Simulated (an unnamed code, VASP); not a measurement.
One calculation of Ca3Zr2N, two programs

```
CELL_PARAMETERS angstrom
7.10827 0.00000 0.00000
-3.55413 6.15594 0.00000
0.00000 0.00000 6.56767
ATOMIC_POSITIONS crystal
Ca 0.50000 0.00000 0.00000
Ca 0.00000 0.50000 0.00000
Ca 0.50000 0.50000 0.00000
Zr 0.00000 0.00000 0.21107
Zr 0.00000 0.00000 0.78893
N 0.00000 0.00000 0.50000
```

Alike in both runs: functional PBE; k mesh 6 × 6 × 6; occupations gaussian, width 0.1 eV; no spin polarisation.

The unnamed code relaxed the structure, and its values are those at the end. VASP's run is a single point on that final structure, the one shown.

```csv
,VASP,unnamed code
version,VASP 6.6.1,unnamed code
potentials or method,"VASP PAW PBE potentials, release 64 (Ca_sv, Zr_sv, N)","scalar-relativistic, plane waves, PAW"
plane-wave cutoff (eV),520,420
valence electrons in the cell,59,59
```

|  | VASP | unnamed code | unnamed code less VASP |
| --- | --- | --- | --- |
| gap on the k mesh at the Fermi level (eV) | none | none | - |
| pressure (GPa) | 0.1 | 0.0 | -0.04 |
| rms of the force components (eV/Å) | 0.021 | 0.000 | -0.0204 |

A gap of «none» marks a metal or a gap that the smearing closes.

Time and hardware:

- unnamed code: 25 s of wall time on 1 thread of an AMD EPYC 9R45 (Zen 5), started by `dft run input.yaml --threads 1 --pin off --max-ram 2560MiB --backend cpu --events-out ev --progress --plain --runs-dir out`.

Each time is that of a single run on a shared host, so it is rough. The unnamed code's time covers its whole relaxation, of 3 steps. The unnamed code was a development build.
